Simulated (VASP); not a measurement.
# H14CO8 in VASP: notebook

Runs on H14CO8. Level: PBE. Tasks: single point.

Program: VASP 6.6.1. These are calculated values, not measurements. Logs are shortened: lines on timing, memory, paths and dates and some standing lists are left out, and cuts for length are marked.

## Step 1: The cell of the first run

The cell holds a disordered packing, 23 atoms: a = 6.442 Å, b = 6.442 Å, c = 6.442 Å, α = 90.00°, β = 90.00°, γ = 90.00°.

## Step 2: Single point, PBE

Contents of INCAR:

```
SYSTEM = H14CO8
PREC     = Accurate       ! precision mode
ENCUT    = 520            ! plane-wave cutoff, eV
EDIFF    = 1E-6           ! SCF threshold, eV
ISMEAR   = -1             ! smearing method
SIGMA    = 0.02           ! smearing width, eV
LREAL    = .FALSE.        ! projectors in reciprocal space
LASPH    = .TRUE.         ! aspherical terms in the spheres
NELM     = 120            ! most SCF steps
ALGO     = Normal         ! electronic algorithm
ISIF     = 2              ! what is computed and relaxed
LWAVE    = .FALSE.        ! write WAVECAR
LCHARG   = .FALSE.        ! write CHGCAR
GGA      = PE             ! functional
NBANDS   = 50             ! bands
GGA_COMPAT= .FALSE.
```

Contents of KPOINTS:

```
regular mesh
0
G
  1 1 1
  0 0 0
```

Contents of POSCAR:

```
H14CO8
1.0
    6.4416880000      0.0000000000      0.0000000000
    0.0000000000      6.4416880000      0.0000000000
    0.0000000000      0.0000000000      6.4416880000
O H C
8 14 1
Direct
    0.8205768426      0.7816119005      0.8249701010
    0.6993663773      0.3091891442      0.9411197810
    0.1790524471      0.4322624753      0.6921167247
    0.3941047750      0.5934158873      0.0209572398
    0.8248148622     -0.0081034660      0.1534380429
    0.1557200535      0.7287065130      0.3737063950
    0.3439471145      0.0543956801      0.3327388722
    0.5316774113      0.0443051573      0.6264817545
    0.7162408363      0.8304966028      0.7251670680
    0.8280127817      0.6296175785      0.8173944469
    0.6187198138      0.2310574495      0.8422637048
    0.7722665239      0.2109074516      1.0336731614
    0.2327185048      0.5224251780      0.8088563122
    0.0849156308      0.3405939561      0.7601268487
    0.4372922128      0.7302744250     -0.0215471473
    0.5209659332      0.5066994862      0.0098266169
    0.8550243352     -0.0970553060      0.0242327787
    0.9162815709     -0.0776815021      0.2526201207
    0.2136551786      0.6636304025      0.2449202756
    0.1597873104      0.6164067555      0.4775766849
    0.2883250477     -0.0833321949      0.3690492306
    0.5551339959      0.2783587159      0.3913570480
    0.4792066924      0.1269387775      0.4655301530
```

Potentials or basis: VASP PAW PBE potentials, release 64 (O, H, C).

Run with:

```sh
cat potpaw_PBE.64/O/POTCAR potpaw_PBE.64/H/POTCAR potpaw_PBE.64/C/POTCAR > POTCAR
mpirun -np 1 vasp_gam > vasp.out
```

OUTCAR:

```text
SYSTEM = H14CO8
   PREC = Accurate
   ENCUT = 520
   EDIFF = 1E-6
   ISMEAR = -1
   LREAL = .FALSE.
   LASPH = .TRUE.
   NELM = 120
   ISIF = 2
   GGA = PE

 ion  position               nearest neighbor table
   1  0.821  0.782  0.825-  10 0.98   9 0.98
   2  0.699  0.309  0.941-  11 0.96  12 0.99
   3  0.179  0.432  0.692-  14 0.95  13 1.01
   4  0.394  0.593  0.021-  15 0.96  16 0.99
   5  0.825  0.992  0.153-  18 0.98  17 1.03
   6  0.156  0.729  0.374-  20 0.99  19 1.00
   7  0.344  0.054  0.333-  21 0.98  23 1.31
   8  0.532  0.044  0.626-  23 1.21
   9  0.716  0.830  0.725-   1 0.98
  10  0.828  0.630  0.817-   1 0.98
  11  0.619  0.231  0.842-   2 0.96
  12  0.772  0.211  0.034-   2 0.99
  13  0.233  0.522  0.809-   3 1.01
  14  0.085  0.341  0.760-   3 0.95
  15  0.437  0.730  0.978-   4 0.96
  16  0.521  0.507  0.010-   4 0.99
  17  0.855  0.903  0.024-   5 1.03
  18  0.916  0.922  0.253-   5 0.98
  19  0.214  0.664  0.245-   6 1.00
  20  0.160  0.616  0.478-   6 0.99
  21  0.288  0.917  0.369-   7 0.98
  22  0.555  0.278  0.391-  23 1.19
  23  0.479  0.127  0.466-  22 1.19   8 1.21   7 1.31

  LATTYP: Found a simple cubic cell.
 ALAT       =     6.4416880000

  Lattice vectors:

 A1 = (   6.4416880000,   0.0000000000,   0.0000000000)
 A2 = (   0.0000000000,   6.4416880000,   0.0000000000)
 A3 = (   0.0000000000,   0.0000000000,   6.4416880000)

Analysis of symmetry for initial positions (statically):
=====================================================================
 Subroutine PRICEL returns:
 Original cell was already a primitive cell.

 Routine SETGRP: Setting up the symmetry group for a
 simple cubic supercell.

 Subroutine GETGRP returns: Found  1 space group operations
 (whereof  1 operations were pure point group operations)
 out of a pool of 48 trial point group operations.

The static configuration has the point symmetry C_1 .

Analysis of symmetry for dynamics (positions and initial velocities):
=====================================================================
 Subroutine PRICEL returns:
 Original cell was already a primitive cell.

 Routine SETGRP: Setting up the symmetry group for a
 simple cubic supercell.

 Subroutine GETGRP returns: Found  1 space group operations
 (whereof  1 operations were pure point group operations)
 out of a pool of 48 trial point group operations.

The dynamic configuration has the point symmetry C_1 .

 Subroutine INISYM returns: Found  1 space group operations
 (whereof  1 operations are pure point group operations),
 and found     1 'primitive' translations

----------------------------------------------------------------------------------------

                                     Primitive cell

  volume of cell :     267.3001

  direct lattice vectors                    reciprocal lattice vectors
     6.441688000  0.000000000  0.000000000     0.155238813  0.000000000  0.000000000
     0.000000000  6.441688000  0.000000000     0.000000000  0.155238813  0.000000000
     0.000000000  0.000000000  6.441688000     0.000000000  0.000000000  0.155238813

  length of vectors
     6.441688000  6.441688000  6.441688000     0.155238813  0.155238813  0.155238813

  position of ions in fractional coordinates (direct lattice)
     0.820576843  0.781611901  0.824970101
     0.699366377  0.309189144  0.941119781
     0.179052447  0.432262475  0.692116725
     0.394104775  0.593415887  0.020957240
     0.824814862  0.991896534  0.153438043
     0.155720053  0.728706513  0.373706395
[... 15 lines left out ...]
     0.555133996  0.278358716  0.391357048
     0.479206692  0.126938778  0.465530153

  ion indices of the primitive-cell ions
   primitive index   ion index
                 1           1
                 2           2
                 3           3
                 4           4
                 5           5
                 6           6
[... 15 lines left out ...]
                22          22
                23          23

----------------------------------------------------------------------------------------

 KPOINTS: regular mesh

Automatic generation of k-mesh.
 Grid dimensions read from file:
 generate k-points for:    1    1    1

 Generating k-lattice:

  Cartesian coordinates                     Fractional coordinates (reciprocal lattice)
     0.155238813  0.000000000  0.000000000     1.000000000  0.000000000  0.000000000
     0.000000000  0.155238813  0.000000000     0.000000000  1.000000000  0.000000000
     0.000000000  0.000000000  0.155238813     0.000000000  0.000000000  1.000000000

  Length of vectors
     0.155238813  0.155238813  0.155238813

  Shift w.r.t. Gamma in fractional coordinates (k-lattice)
     0.000000000  0.000000000  0.000000000

 Subroutine IBZKPT returns following result:
 ===========================================

 Found      1 irreducible k-points:

 Following reciprocal coordinates:
            Coordinates               Weight
  0.000000  0.000000  0.000000      1.000000
   k-points           NKPTS =      1   k-points in BZ     NKDIM =      1   number of bands    NBANDS=     50
   number of dos      NEDOS =    301   number of ions     NIONS =     23
   total plane-waves  NPLWV = 110592
   dimension x,y,z NGX =    48 NGY =   48 NGZ =   48
   dimension x,y,z NGXF=    96 NGYF=   96 NGZF=   96
   ions per type =               8  14   1
   NGX,Y,Z   is equivalent  to a cutoff of  12.39, 12.39, 12.39 a.u.
   NGXF,Y,Z  is equivalent  to a cutoff of  24.78, 24.78, 24.78 a.u.
 SYSTEM =  H14CO8
   PREC   = accura    normal or accurate (medium, high low for compatibility)
   ISTART =      0    job   : 0-new  1-cont  2-samecut
   ICHARG =      2    charge: 1-file 2-atom 10-const
   ISPIN  =      1    spin polarized calculation?
   LNONCOLLINEAR =      F non collinear calculations
   LSORBIT =      F    spin-orbit coupling
   LASPH  =      T    aspherical Exc in radial PAW
   ENCUT  =  520.0 eV  38.22 Ry    6.18 a.u.  11.98 11.98 11.98*2*pi/ulx,y,z
   NELM   =    120;   NELMIN=  2; NELMDL= -5     # of ELM steps
   EDIFF  = 0.1E-05   stopping-criterion for ELM
   LREAL  =      F    real-space projection
   EDIFFG = 0.1E-04   stopping-criterion for IOM
   NSW    =      0    number of steps for IOM
   IBRION =     -1    ionic relax: 0-MD 1-quasi-New 2-CG
   NFREE  =      0    steps in history (QN), initial steepest desc. (CG)
   ISIF   =      2    stress and relaxation
   ISYM   =      2    0-nonsym 1-usesym 2-fastsym
   POTIM  = 0.5000    time-step for ionic-motion
   TEBEG  =    0.0;   TEEND  =   0.0 temperature during run
   PSTRESS=    0.0 pullay stress
   NELECT =      66.0000    total number of electrons
   NUPDOWN=      -1.0000    fix difference up-down
   EMIN   =  10.00;   EMAX   =-10.00  energy-range for DOS
   EFERMI =   0.00;   METHOD = LEGACY
   ISMEAR =    -1;   SIGMA  =   0.02  broadening in eV -4-tet -1-fermi 0-gaus
   EFERMI_NEDOS =   21; number of points for ismear=-14 and -15
   IALGO  =     38    algorithm
   IMIX   =      4    mixing-type and parameters
     AMIX     =   0.40;   BMIX     =  1.00
     AMIX_MAG =   1.60;   BMIX_MAG =  1.00
  volume/ion in A,a.u.               =      11.62        78.43
  Fermi-wavevector in a.u.,A,eV,Ry     =   1.027046  1.940835 14.351738  1.054823
  Thomas-Fermi vector in A             =   2.160970
   LORBIT       =      0    0 simple, 1 ext, 2 COOP (PROOUT), +10 PAW based schemes
   GGA     = PE    functional components
   LHFCALC =     F    Hartree Fock is set to
   AEXX    =    0.0000 exact exchange contribution
   IVDW    =     0    specifies the selected vdW correction
   LEPSILON=     F    determine dielectric tensor
   LRPA    =     F    only Hartree local field effects (RPA)
 non-spin polarized calculation
  energy-cutoff  :      520.00
  volume of cell :      267.30
 maximum number of plane-waves:      3562
 NGX is ok and might be reduce to    48

 number of electron      65.9999974 magnetization

 Free energy of the ion-electron system (eV)
  ---------------------------------------------------
  ext. energy  EPLUGINS =         0.00000000
  ---------------------------------------------------
  free energy    TOTEN  =      -117.81938199 eV

  energy without entropy =     -117.81938199  energy(sigma->0) =     -117.81938199

 E-fermi :  -3.2187     XC(G=0):  -6.4306

 val. band max:       -3.6976649294   @ k =   0.0000   0.0000   0.0000
 cond. band min:       1.2289268898   @ k =   0.0000   0.0000   0.0000
 fundamental gap:      4.9265918192
 Fermi energy:        -3.2187157605

 k-point     1 :       0.0000    0.0000    0.0000
  band No.  band energies     occupation
      1     -24.8626      2.00000
      2     -22.9331      2.00000
      3     -22.8661      2.00000
      4     -22.6328      2.00000
      5     -22.3518      2.00000
      6     -22.1213      2.00000
[... 37 lines left out ...]
     44       6.7465      0.00000
     45       6.9373      0.00000
 [bands above 45 left out]

------------------------ aborting loop because EDIFF is reached ----------------------------------------

  FORCE on cell =-STRESS in cart. coord.  units (eV):
  Direction    XX          YY          ZZ          XY          YZ          ZX
  --------------------------------------------------------------------------------------
  -------------------------------------------------------------------------------------
  Total        0.9616576      2.0097535      2.0123899      1.7084007      0.0868980      1.6402709
  in kB        5.7641065     12.0463179     12.0621203     10.2400310      0.5208603      9.8316657
  external PRESSURE =       9.9575149 kB  Pullay stress =       0.0000000 kB

 VOLUME and BASIS-vectors are now :
 -----------------------------------------------------------------------------
  energy-cutoff  :      520.00
  volume of cell :      267.30
      direct lattice vectors                 reciprocal lattice vectors
     6.441688000  0.000000000  0.000000000     0.155238813  0.000000000  0.000000000
     0.000000000  6.441688000  0.000000000     0.000000000  0.155238813  0.000000000
     0.000000000  0.000000000  6.441688000     0.000000000  0.000000000  0.155238813

 POSITION                                       TOTAL-FORCE (eV/Angst)
 -----------------------------------------------------------------------------------
      5.28590      5.03490      5.31420         0.077194     -0.730860     -0.700657
      4.50510      1.99170      6.06240         0.333610      1.636423      0.140793
      1.15340      2.78450      4.45840         0.776799      1.374348      0.010230
      2.53870      3.82260      0.13500        -0.499185      0.108489      0.104957
      5.31320      6.38949      0.98840         0.774412     -0.813688     -0.263847
      1.00310      4.69410      2.40730        -0.053790     -0.770352     -1.009229
[... 15 lines left out ...]
      3.57600      1.79310      2.52100        -0.776484     -1.377737      1.235342
      3.08690      0.81770      2.99880         0.619786      1.845688     -2.564880
 -----------------------------------------------------------------------------------
    total drift:                                0.001544      0.002241      0.001021

  FREE ENERGIE OF THE ION-ELECTRON SYSTEM (eV)
  ---------------------------------------------------
  free  energy   TOTEN  =      -117.8193819873 eV

  energy  without entropy=     -117.8193819872  energy(sigma->0) =     -117.81938199
```

Run time: 19 s. Hardware: 1 thread of Intel Xeon 8481C, shared host; peak memory 0.3 GiB.

Results:

- Free energy: -117.8194 eV
- Pressure: 1.0 GPa
- Largest force: 3.220 eV/Å

Forces in eV/Å, atoms in the order of the input:
```
O    0.077 -0.731 -0.701
O    0.334  1.636  0.141
O    0.777  1.374  0.010
O   -0.499  0.108  0.105
O    0.774 -0.814 -0.264
O   -0.054 -0.770 -1.009
O    0.674  1.853 -0.666
O    0.502 -0.486  1.429
H    0.089  0.085  0.054
H   -0.092  0.205 -0.033
H   -0.223 -0.705 -0.520
H   -0.110 -0.392  0.259
H    0.063 -0.739 -0.455
H   -0.831 -0.751  0.317
H    0.284  0.578 -0.026
H    0.141 -0.519  0.039
H   -0.754  0.625  0.621
H    0.019  0.337  0.356
H   -0.107  0.054  0.484
H   -0.156 -0.187  0.431
H   -0.752 -1.230  0.756
H   -0.776 -1.378  1.235
C    0.620  1.846 -2.565
```

Levels at points of the mesh, in eV from the Fermi level:
```csv
k point,band 31,band 32,band 33,band 34,band 35,band 36
"(0.00, 0.00, 0.00)",-1.00,-0.63,-0.48,4.45,5.02,7.00
```

Caveat: the k points lie up to 0.98 Å⁻¹ apart, too coarse for converged energies, forces and pressures; the atoms stand as in a frame of molecular dynamics.

[end of part 1 of 2]
